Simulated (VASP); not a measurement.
Set up this calculation in VASP 6.6.1, as the native input.

```yaml
Task: relaxation of cell and atoms
Functional: LDA
Potentials_or_basis: VASP PAW LDA potentials, release 64 (Ru_pv, Si)
Cutoff: 370 eV
k_mesh: 4 × 4 × 4
Occupations: gaussian, width 0.03 eV
Spin: no spin polarisation
Tolerance_level: screening
Purpose: cell
Passes: 2
Further_INCAR_settings: ALGO = Normal; EDIFF = 1e-06
```

Crystal: SiRu.

```xyz
8
Lattice="4.6288 0.0000 0.0000 0.0000 4.6288 0.0000 0.0000 0.0000 4.6288" Properties=species:S:1:pos:R:3 pbc="T T T"
Ru    0.5990    0.5990    0.5990
Ru    1.7154    4.0298    2.9134
Ru    2.9134    1.7154    4.0298
Ru    4.0298    2.9134    1.7154
Si    3.8770    3.8770    3.8770
Si    3.0662    0.7518    1.5626
Si    1.5626    3.0662    0.7518
Si    0.7518    1.5626    3.0662
```

The input as run:

POSCAR

```
SiRu
1.0
    4.6287732582      0.0000000000      0.0000000000
    0.0000000000      4.6287732582      0.0000000000
    0.0000000000      0.0000000000      4.6287732582
Ru Si
4 4
Direct
    0.1294055100      0.1294055100      0.1294055100
    0.3705944900      0.8705944900      0.6294055100
    0.6294055100      0.3705944900      0.8705944900
    0.8705944900      0.6294055100      0.3705944900
    0.8375777300      0.8375777300      0.8375777300
    0.6624222700      0.1624222700      0.3375777300
    0.3375777300      0.6624222700      0.1624222700
    0.1624222700      0.3375777300      0.6624222700
```

INCAR.step1

```
GGA = CA ; ISMEAR = 0
SIGMA = 0.03 ; LWAVE = F
LCHARG = F ; NSW = 80
PREC = Accurate ; LASPH = T
LREAL = F ; ALGO = Normal
EDIFF = 1E-6 ; NELM = 120
GGA_COMPAT = F ; IBRION = 2
ISIF = 3 ; EDIFFG = -0.005
NELMIN = 4 ; ENCUT = 370
EFERMI = MIDGAP ; KPAR = 2
POTIM = 0.5
```

INCAR.step3

```
GGA = CA ; ISMEAR = 0
SIGMA = 0.03 ; LWAVE = F
LCHARG = F ; PREC = Accurate
LASPH = T ; LREAL = F
ALGO = Normal ; EDIFF = 1E-6
NELM = 120 ; GGA_COMPAT = F
ISIF = 2 ; ENCUT = 370
EFERMI = MIDGAP ; KPAR = 2
```

KPOINTS

```
Automatic mesh
0
Gamma
  4 4 4
  0 0 0
```

Potentials or basis: VASP PAW LDA potentials, release 64 (Ru_pv, Si).

Run with:

```console
$ cat potpaw_LDA.64/Ru_pv/POTCAR potpaw_LDA.64/Si/POTCAR > POTCAR
$ cp INCAR.step1 INCAR
$ cp POSCAR.step1 POSCAR
$ mpirun -np 2 vasp_std > vasp.out
$ cp CONTCAR POSCAR
$ mpirun -np 2 vasp_std > vasp.out
$ cp CONTCAR POSCAR
$ cp INCAR.step3 INCAR
$ mpirun -np 2 vasp_std > vasp.out
```

Results of the run:

| Property | Result |
| --- | --- |
| Relaxed volume | 12.66 Å³/atom |
| Relaxed cell | a = 4.661 Å, b = 4.661 Å, c = 4.661 Å, α = 90.00°, β = 90.00°, γ = 90.00° |
| Space group after relaxing (to 0.1 Å) | P2_13 (No. 198) |
| Energy gained by relaxing | 9.3 meV/atom |
| Ionic steps | 10 |
| Pressure after relaxing | 0.0 GPa |
| Band gap on the k mesh | 0.24 eV (least direct gap 0.34 eV) |

It took 2.3 min on 2 MPI ranks on Intel(R) Xeon(R) Platinum 8259CL CPU @ 2.50GHz (Skylake/Cascade Lake), with other jobs on the host, peak memory 0.15 GiB a rank.
